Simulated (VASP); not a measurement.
The system is Pb.

```
Pb
1.0
     3.50053    0.00000    0.00000
    -1.75026    3.03155    0.00000
     0.00000    0.00000    5.71636
Pb
2
Direct
  0.33333 0.66667 0.25000
  0.66667 0.33333 0.75000
```

This isn't the form of Pb at room conditions, which is fcc.

| Item | Value |
| --- | --- |
| Program | VASP 6.6.1 |
| Task | relaxation of cell and atoms |
| Functional | revPBE |
| Potentials or basis | VASP PAW PBE potentials, release 64 (Pb_d) |
| Cutoff | 600 eV |
| k mesh | 10 × 10 × 6 |
| Occupations | fermi-dirac, width 0.1 eV |
| Spin | no spin polarisation |

At the start: pressure 3.3 GPa; volume 30.33 Å³/atom.

Problem. How do energy, volume and symmetry change on relaxing?

Solution. Over 5 steps the energy falls by 23.5 meV/atom and the volume is 32.78 Å³/atom (+8.1 %); space group P6_3/mmc (No. 194, to 0.1 Å) before and after.

Step by step:
| step | energy change (eV) | largest force (eV/Å) | pressure (GPa) | volume (Å³) |
| --- | --- | --- | --- | --- |
| 1 | 0.0000 | 0.0000 | 3.30 | 60.66 |
| 2 | -0.0460 | 0.0000 | -0.42 | 66.31 |
| 3 | -0.0469 | 0.0000 | 0.02 | 65.52 |
| 4 | -0.0469 | 0.0000 | -0.03 | 65.62 |
| 5 | -0.0469 | 0.0000 | -0.01 | 65.56 |

Final structure:
```xyz
2
Lattice="3.5886 0.0000 0.0000 -1.7943 3.1078 0.0000 0.0000 0.0000 5.8789" Properties=species:S:1:pos:R:3 pbc="T T T"
Pb    0.0000    2.0719    1.4697
Pb    1.7943    1.0359    4.4091
```

Caveat: the PAW data sets were made with another functional, which shifts forces and pressure a little.

The revPBE cell relaxation behind this (2 atoms in its input) took 67 s of wall time on one MPI rank of Intel Xeon 6975P-C (Granite Rapids). Command: `mpirun -np 1 vasp_std > vasp.out`. The host was shared, so the time is rough.
